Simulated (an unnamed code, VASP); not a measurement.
Al3Si2I: VASP beside the unnamed code

```
Al Si I
1.0
     2.74386    1.58417    5.04677
    -2.74386    1.58417    5.04677
     0.00000   -3.16833    5.04677
Al Si I
3 2 1
Cartesian
  -0.0032 1.5983 5.8912
  -1.3825 -0.8019 5.8912
  1.3858 -0.7964 5.8912
  0.0000 0.0000 3.9316
  0.0000 0.0000 1.5259
  0.0000 0.0000 13.5086
```

Alike in both runs: functional PBE; k mesh 3 × 3 × 3; occupations gaussian, width 0.15 eV; no spin polarisation.

The unnamed code relaxed the structure, and its values are those at the end. VASP's run is a single point on that final structure, the one shown.

|  | VASP | unnamed code |
| --- | --- | --- |
| version | VASP 6.6.1 | unnamed code |
| potentials or method | VASP PAW PBE potentials, release 64 (Al, Si, I) | scalar-relativistic, plane waves, PAW |
| plane-wave cutoff (eV) | 500 | 420 |
| valence electrons in the cell | 24 | 34 |

```csv
,VASP,unnamed code,unnamed code less VASP
gap on the k mesh at the Fermi level (eV),none,none,-
pressure (GPa),-0.1,-0.1,+0.04
rms of the force components (eV/Å),0.012,0.011,-0.0004
```

A gap of «none» marks a metal or a gap that the smearing closes. VASP's potentials hold 24 valence electrons a cell and the unnamed code's 34, so a difference there can come from the potentials and not from the codes.

The k mesh is coarse, so the values compare programs but aren't converged. Spin-orbit coupling is off throughout.

Cost of the runs:

- unnamed code: 29 s of wall time on 1 thread of an Arm Neoverse V2, started by `dft run input.yaml --threads 1 --pin off --max-ram 2560MiB --backend cpu --events-out ev --progress --plain --runs-dir out`.

Each time is that of a single run on a shared host, so it is rough. The unnamed code's time covers its whole relaxation, of 12 steps. The unnamed code was a development build. These times show the scale of the cost.
